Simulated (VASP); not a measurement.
# TaSe2 in VASP: single point with LDA

Aim: the single point of TaSe2 with LDA.

All numbers are computed with VASP 6.6.1; they aren't measurements. Logs are shortened: lines on timing, memory, paths and dates and some standing lists are left out, and cuts for length are marked.

## Step 1: The cell of the first run

The cell holds a slab with vacuum, 3 atoms: a = 3.510 Å, b = 3.510 Å, c = 18.255 Å, α = 90.00°, β = 90.00°, γ = 120.00°.

## Step 2: Single point, LDA

The input, INCAR:

```
PREC = Accurate
ENCUT = 400
EDIFF = 1E-6
ISMEAR = -1
SIGMA = 0.02
LREAL = False
LASPH = True
NELM = 120
ALGO = Normal
ISIF = 2
LWAVE = False
LCHARG = True
LELF = True
LVHAR = True
NBANDS = 18
GGA_COMPAT = False
NELMDL = -8
```

The input, KPOINTS:

```
regular mesh
0
Gamma
  11 11 1
```

The input, POSCAR:

```
TaSe2
1.0
    3.5098476785      0.0000000000      0.0000000000
   -1.7549238393      3.0396172530      0.0000000000
    0.0000000000      0.0000000000     18.2550181110
Ta Se
1 2
Direct
    0.0000000000      0.0000000000      0.5000000000
    0.3333333300      0.6666666700      0.5891540600
    0.6666666700      0.3333333300      0.4108459400
```

Potentials or basis: VASP PAW LDA potentials, release 64 (Ta_pv, Se).

Started as:

```console
$ cat potpaw_LDA.64/Ta_pv/POTCAR potpaw_LDA.64/Se/POTCAR > POTCAR
$ mpirun -np 1 vasp_std > vasp.out
```

OUTCAR:

```text
PREC = Accurate
   ENCUT = 400
   EDIFF = 1E-6
   ISMEAR = -1
   LREAL = False
   LASPH = True
   NELM = 120
   ISIF = 2
   NELMDL = -8

 ion  position               nearest neighbor table
   1  0.000  0.000  0.500-   2 2.60   3 2.60   3 2.60   2 2.60   3 2.60   2 2.60
   2  0.333  0.667  0.589-   1 2.60   1 2.60   1 2.60
   3  0.667  0.333  0.411-   1 2.60   1 2.60   1 2.60

  LATTYP: Found a hexagonal cell.
 ALAT       =     3.5098476785
 C/A-ratio  =     5.2010855693

  Lattice vectors:

 A1 = (   3.5098476785,   0.0000000000,   0.0000000000)
 A2 = (  -1.7549238393,   3.0396172530,   0.0000000000)
 A3 = (   0.0000000000,   0.0000000000,  18.2550181110)

Analysis of symmetry for initial positions (statically):
=====================================================================
 Subroutine PRICEL returns:
 Original cell was already a primitive cell.

 Routine SETGRP: Setting up the symmetry group for a
 hexagonal supercell.

 Subroutine GETGRP returns: Found 12 space group operations
 (whereof 12 operations were pure point group operations)
 out of a pool of 24 trial point group operations.

The static configuration has the point symmetry D_3d.

Analysis of symmetry for dynamics (positions and initial velocities):
=====================================================================
 Subroutine PRICEL returns:
 Original cell was already a primitive cell.

 Routine SETGRP: Setting up the symmetry group for a
 hexagonal supercell.

 Subroutine GETGRP returns: Found 12 space group operations
 (whereof 12 operations were pure point group operations)
 out of a pool of 24 trial point group operations.

The dynamic configuration has the point symmetry D_3d.

 Subroutine INISYM returns: Found 12 space group operations
 (whereof 12 operations are pure point group operations),
 and found     1 'primitive' translations

----------------------------------------------------------------------------------------

                                     Primitive cell

  volume of cell :     194.7554

  direct lattice vectors                    reciprocal lattice vectors
     3.509847678  0.000000000  0.000000000     0.284912649  0.164494395  0.000000000
    -1.754923839  3.039617253  0.000000000     0.000000000  0.328988789  0.000000000
     0.000000000  0.000000000 18.255018111     0.000000000  0.000000000  0.054779458

  length of vectors
     3.509847678  3.509847679 18.255018111     0.328988789  0.328988789  0.054779458

  position of ions in fractional coordinates (direct lattice)
     0.000000000  0.000000000  0.500000000
     0.333333330  0.666666670  0.589154060
     0.666666670  0.333333330  0.410845940

  ion indices of the primitive-cell ions
   primitive index   ion index
                 1           1
                 2           2
                 3           3

----------------------------------------------------------------------------------------

 KPOINTS: regular mesh

Automatic generation of k-mesh.
 Grid dimensions read from file:
 generate k-points for:   11   11    1

 Generating k-lattice:

  Cartesian coordinates                     Fractional coordinates (reciprocal lattice)
     0.025901150  0.014954036  0.000000000     0.090909091  0.000000000  0.000000000
     0.000000000  0.029908072  0.000000000     0.000000000  0.090909091  0.000000000
     0.000000000  0.000000000  0.054779458     0.000000000  0.000000000  1.000000000

  Length of vectors
     0.029908072  0.029908072  0.054779458

  Shift w.r.t. Gamma in fractional coordinates (k-lattice)
     0.000000000  0.000000000  0.000000000

 Subroutine IBZKPT returns following result:
 ===========================================

 Found     16 irreducible k-points:

 Following reciprocal coordinates:
            Coordinates               Weight
  0.000000  0.000000  0.000000      1.000000
  0.090909  0.000000  0.000000      6.000000
  0.181818 -0.000000  0.000000      6.000000
  0.272727 -0.000000  0.000000      6.000000
  0.363636  0.000000  0.000000      6.000000
  0.454545 -0.000000  0.000000      6.000000
[... 8 lines left out ...]
  0.272727  0.272727  0.000000      6.000000
  0.363636  0.272727  0.000000      6.000000
   k-points           NKPTS =     16   k-points in BZ     NKDIM =     16   number of bands    NBANDS=     18
   number of dos      NEDOS =    301   number of ions     NIONS =      3
   total plane-waves  NPLWV =  69120
   dimension x,y,z NGX =    24 NGY =   24 NGZ =  120
   dimension x,y,z NGXF=    48 NGYF=   48 NGZF=  240
   ions per type =               1   2
   NGX,Y,Z   is equivalent  to a cutoff of  11.37, 11.37, 10.93 a.u.
   NGXF,Y,Z  is equivalent  to a cutoff of  22.74, 22.74, 21.86 a.u.
 SYSTEM =  unknown system
   PREC   = accura    normal or accurate (medium, high low for compatibility)
   ISTART =      0    job   : 0-new  1-cont  2-samecut
   ICHARG =      2    charge: 1-file 2-atom 10-const
   ISPIN  =      1    spin polarized calculation?
   LNONCOLLINEAR =      F non collinear calculations
   LSORBIT =      F    spin-orbit coupling
   LASPH  =      T    aspherical Exc in radial PAW
   ENCUT  =  400.0 eV  29.40 Ry    5.42 a.u.   5.72  5.72 29.77*2*pi/ulx,y,z
   NELM   =    120;   NELMIN=  2; NELMDL= -8     # of ELM steps
   EDIFF  = 0.1E-05   stopping-criterion for ELM
   LREAL  =      F    real-space projection
   EDIFFG = 0.1E-04   stopping-criterion for IOM
   NSW    =      0    number of steps for IOM
   IBRION =     -1    ionic relax: 0-MD 1-quasi-New 2-CG
   NFREE  =      0    steps in history (QN), initial steepest desc. (CG)
   ISIF   =      2    stress and relaxation
   ISYM   =      2    0-nonsym 1-usesym 2-fastsym
   POTIM  = 0.5000    time-step for ionic-motion
   TEBEG  =    0.0;   TEEND  =   0.0 temperature during run
   PSTRESS=    0.0 pullay stress
   NELECT =      23.0000    total number of electrons
   NUPDOWN=      -1.0000    fix difference up-down
   EMIN   =  10.00;   EMAX   =-10.00  energy-range for DOS
   EFERMI =   0.00;   METHOD = LEGACY
   ISMEAR =    -1;   SIGMA  =   0.02  broadening in eV -4-tet -1-fermi 0-gaus
   EFERMI_NEDOS =   21; number of points for ismear=-14 and -15
   IALGO  =     38    algorithm
   IMIX   =      4    mixing-type and parameters
     AMIX     =   0.40;   BMIX     =  1.00
     AMIX_MAG =   1.60;   BMIX_MAG =  1.00
  volume/ion in A,a.u.               =      64.92       438.09
  Fermi-wavevector in a.u.,A,eV,Ry     =   0.803195  1.517818  8.777419  0.645122
  Thomas-Fermi vector in A             =   1.911016
   LORBIT       =      0    0 simple, 1 ext, 2 COOP (PROOUT), +10 PAW based schemes
   GGA     = CA    functional components
   LHFCALC =     F    Hartree Fock is set to
   AEXX    =    0.0000 exact exchange contribution
   IVDW    =     0    specifies the selected vdW correction
   LEPSILON=     F    determine dielectric tensor
   LRPA    =     F    only Hartree local field effects (RPA)
 non-spin polarized calculation
  energy-cutoff  :      400.00
  volume of cell :      194.76
 maximum number of plane-waves:      3552
 NGX is ok and might be reduce to    24
   NGX = 11   NGY = 11   NGZ = 59

 number of electron      23.0000002 magnetization

 Free energy of the ion-electron system (eV)
  ---------------------------------------------------
  ext. energy  EPLUGINS =         0.00000000
  ---------------------------------------------------
  free energy    TOTEN  =       -23.35566089 eV

  energy without entropy =      -23.35283003  energy(sigma->0) =      -23.35424546

 E-fermi :  -1.7243     XC(G=0):  -4.1677

 val. band max:       -1.7275347661   @ k =   0.1818   0.0909   0.0000
 cond. band min:      -1.6146601931   @ k =   0.0909   0.0000   0.0000
 fundamental gap:      0.1128745730
 Fermi energy:        -1.7243341261

 k-point     1 :       0.0000    0.0000    0.0000
  band No.  band energies     occupation
      1     -36.8388      2.00000
      2     -36.8388      2.00000
      3     -36.8077      2.00000
      4     -16.2448      2.00000
      5     -15.0902      2.00000
      6      -7.5843      2.00000
[... 10 lines left out ...]
     17       2.2920      0.00000
     18       2.9710      0.00000

 k-point     2 :       0.0909    0.0000    0.0000
  band No.  band energies     occupation
      1     -36.8530      2.00000
      2     -36.8421      2.00000
      3     -36.8048      2.00000
      4     -16.1395      2.00000
      5     -15.0636      2.00000
      6      -7.4467      2.00000
[... 10 lines left out ...]
     17       2.5350      0.00000
     18       3.1552      0.00000

 k-point     3 :       0.1818   -0.0000    0.0000
  band No.  band energies     occupation
      1     -36.8911      2.00000
      2     -36.8509      2.00000
      3     -36.7971      2.00000
      4     -15.8438      2.00000
      5     -14.9891      2.00000
      6      -7.0697      2.00000
[... 10 lines left out ...]
     17       3.1947      0.00000
     18       3.6249      0.00000

 k-point     4 :       0.2727   -0.0000    0.0000
  band No.  band energies     occupation
      1     -36.9404      2.00000
      2     -36.8624      2.00000
      3     -36.7870      2.00000
      4     -15.4264      2.00000
      5     -14.8747      2.00000
      6      -6.7563      2.00000
[... 10 lines left out ...]
     17       3.8804      0.00000
     18       4.0769      0.00000

 k-point     5 :       0.3636    0.0000    0.0000
  band No.  band energies     occupation
      1     -36.9852      2.00000
      2     -36.8730      2.00000
      3     -36.7777      2.00000
      4     -15.0535      2.00000
      5     -14.6918      2.00000
      6      -7.3389      2.00000
[... 10 lines left out ...]
     17       3.2222      0.00000
     18       3.8821      0.00000

 k-point     6 :       0.4545   -0.0000    0.0000
  band No.  band energies     occupation
      1     -37.0117      2.00000
      2     -36.8793      2.00000
      3     -36.7721      2.00000
      4     -14.9061      2.00000
      5     -14.4629      2.00000
      6      -7.9329      2.00000
[... 10 lines left out ...]
     17       3.0835      0.00000
     18       3.4842      0.00000

 k-point     7 :       0.0909    0.0909    0.0000
  band No.  band energies     occupation
      1     -36.8783      2.00000
      2     -36.8490      2.00000
      3     -36.7995      2.00000
      4     -15.9386      2.00000
      5     -15.0133      2.00000
      6      -7.1849      2.00000
[... 10 lines left out ...]
     17       3.0263      0.00000
     18       3.4835      0.00000

 k-point     8 :       0.1818    0.0909    0.0000
  band No.  band energies     occupation
      1     -36.9198      2.00000
      2     -36.8614      2.00000
      3     -36.7906      2.00000
      4     -15.5772      2.00000
      5     -14.9221      2.00000
      6      -6.7511      2.00000
[... 10 lines left out ...]
     17       3.6362      0.00000
     18       4.0595      0.00000

 k-point     9 :       0.2727    0.0909    0.0000
  band No.  band energies     occupation
      1     -36.9644      2.00000
      2     -36.8749      2.00000
      3     -36.7809      2.00000
      4     -15.1593      2.00000
      5     -14.7905      2.00000
      6      -6.8813      2.00000
[... 10 lines left out ...]
     17       4.0450      0.00000
     18       4.3113      0.00000

 k-point    10 :       0.3636    0.0909    0.0000
  band No.  band energies     occupation
      1     -36.9981      2.00000
      2     -36.8852      2.00000
      3     -36.7735      2.00000
      4     -14.9037      2.00000
      5     -14.5679      2.00000
      6      -7.5973      2.00000
[... 10 lines left out ...]
     17       3.3429      0.00000
     18       3.9487      0.00000

 k-point    11 :       0.4545    0.0909    0.0000
  band No.  band energies     occupation
      1     -37.0106      2.00000
      2     -36.8890      2.00000
      3     -36.7707      2.00000
      4     -14.8460      2.00000
      5     -14.4287      2.00000
      6      -7.9065      2.00000
[... 10 lines left out ...]
     17       3.4227      0.00000
     18       3.8368      0.00000

 k-point    12 :       0.1818    0.1818    0.0000
  band No.  band energies     occupation
      1     -36.9525      2.00000
      2     -36.8798      2.00000
      3     -36.7821      2.00000
      4     -15.1980      2.00000
      5     -14.8267      2.00000
      6      -6.5084      2.00000
[... 10 lines left out ...]
     17       4.2393      0.00000
     18       4.6719      0.00000

 k-point    13 :       0.2727    0.1818    0.0000
  band No.  band energies     occupation
      1     -36.9799      2.00000
      2     -36.8989      2.00000
      3     -36.7743      2.00000
      4     -14.8474      2.00000
      5     -14.6907      2.00000
      6      -7.0752      2.00000
[... 10 lines left out ...]
     17       4.1675      0.00000
     18       4.7889      0.00000

 k-point    14 :       0.3636    0.1818    0.0000
  band No.  band energies     occupation
      1     -36.9954      2.00000
      2     -36.9111      2.00000
      3     -36.7697      2.00000
      4     -14.7359      2.00000
      5     -14.4814      2.00000
      6      -7.5257      2.00000
[... 10 lines left out ...]
     17       4.0063      0.00000
     18       4.4125      0.00000

 k-point    15 :       0.2727    0.2727    0.0000
  band No.  band energies     occupation
      1     -36.9821      2.00000
      2     -36.9270      2.00000
      3     -36.7693      2.00000
      4     -14.6230      2.00000
      5     -14.5764      2.00000
      6      -7.1439      2.00000
[... 10 lines left out ...]
     17       4.1175      0.00000
     18       5.1110      0.00000

 k-point    16 :       0.3636    0.2727    0.0000
  band No.  band energies     occupation
      1     -36.9774      2.00000
      2     -36.9429      2.00000
      3     -36.7674      2.00000
      4     -14.5846      2.00000
      5     -14.4824      2.00000
      6      -7.1106      2.00000
[... 10 lines left out ...]
     17       4.0115      0.00000
     18       5.2907      0.00000

------------------------ aborting loop because EDIFF is reached ----------------------------------------

  FORCE on cell =-STRESS in cart. coord.  units (eV):
  Direction    XX          YY          ZZ          XY          YZ          ZX
  --------------------------------------------------------------------------------------
  -------------------------------------------------------------------------------------
  Total       -2.2471389     -2.2471389     -1.0767469      0.0000000      0.0000000     -0.0000000
  in kB      -18.4863454    -18.4863454     -8.8579820      0.0000000      0.0000000     -0.0000000
  external PRESSURE =     -15.2768909 kB  Pullay stress =       0.0000000 kB

 VOLUME and BASIS-vectors are now :
 -----------------------------------------------------------------------------
  energy-cutoff  :      400.00
  volume of cell :      194.76
      direct lattice vectors                 reciprocal lattice vectors
     3.509847678  0.000000000  0.000000000     0.284912649  0.164494395  0.000000000
    -1.754923839  3.039617253  0.000000000     0.000000000  0.328988789  0.000000000
     0.000000000  0.000000000 18.255018111     0.000000000  0.000000000  0.054779458

 POSITION                                       TOTAL-FORCE (eV/Angst)
 -----------------------------------------------------------------------------------
      0.00000      0.00000      9.12751        -0.000000      0.000000      0.000000
     -0.00000      2.02641     10.75502         0.000000     -0.000000     -0.324009
      1.75492      1.01321      7.50000         0.000000      0.000000      0.324009
 -----------------------------------------------------------------------------------
    total drift:                                0.000000      0.000000      0.000000

  FREE ENERGIE OF THE ION-ELECTRON SYSTEM (eV)
  ---------------------------------------------------
  free  energy   TOTEN  =       -23.3556608852 eV

  energy  without entropy=      -23.3528300327  energy(sigma->0) =      -23.35424546
```

Run time: 45 s. Hardware: 1 thread of Intel Xeon 8481C, shared host; peak memory 0.21 GiB.

What came out:

- Free energy: -23.3557 eV
- Largest force: 0.324 eV/Å
- Band gap on the k mesh: zero (an odd number of electrons rules out a gap without spin polarisation)

Forces in eV/Å, atoms in the order of the input:
```
Ta   0.000  0.000  0.000
Se   0.000  0.000 -0.324
Se   0.000  0.000  0.324
```

Caveat: there is no dipole correction, which matters where the two faces differ; spin-orbit coupling is left out, which moves the levels of the heavy elements; an odd number of electrons without spin polarisation forces a metal; a magnetic or distorted state may lie lower.

The gap in the log of VASP goes by the Fermi energy; the results here count the filled bands.